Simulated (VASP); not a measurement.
Here is a VASP 6.6.1 calculation.

Contents of INCAR:

```
SYSTEM = F
  PREC = Accurate
  ENCUT = 600
  EDIFF = 1E-6
  ISMEAR = 0
  SIGMA = 0.02
  LREAL = .FALSE.
  LASPH = .TRUE.
  NELM = 60
  ALGO = Normal
  ISIF = 3
  LWAVE = .FALSE.
  LCHARG = .FALSE.
  GGA = PS
  IBRION = 2
  NSW = 100
  EDIFFG = -0.005
```

The input KPOINTS:

```
Automatic mesh
0
G
  8 8 4
  0 0 0
```

File POSCAR:

```
F
1.0
    3.0099985031     -1.7886620590      0.1836766108
    3.0099985031      1.7886620590      0.1836766108
   -1.1950650095      0.0000000000      6.6816981480
F
4
Direct
    0.9211024913      0.5858463638      0.0939992909
    0.4141536362      0.0788975087      0.4060007091
    0.0788975087      0.4141536362      0.9060007091
    0.5858463638      0.9211024913      0.5939992909
```

Potentials or basis: VASP PAW PBE potentials, release 64 (F).

Run with:

```bash
$ cat potpaw_PBE.64/F/POTCAR > POTCAR
$ mpirun -np 1 vasp_std > vasp.out
```

(1) Predict the band gap on the k mesh.

(2) Predict the relaxed cell.

Results:

(1) 2.78 eV.

(2) a = 3.233 Å, b = 3.233 Å, c = 6.485 Å, α = 94.45°, β = 94.45°, γ = 62.18°.

Timing: the PBEsol cell relaxation behind this (4 atoms in its input) took 9.8 min of wall time on one MPI rank of Intel Xeon 6975P-C (Granite Rapids). The host was shared with other jobs, which can slow a run.
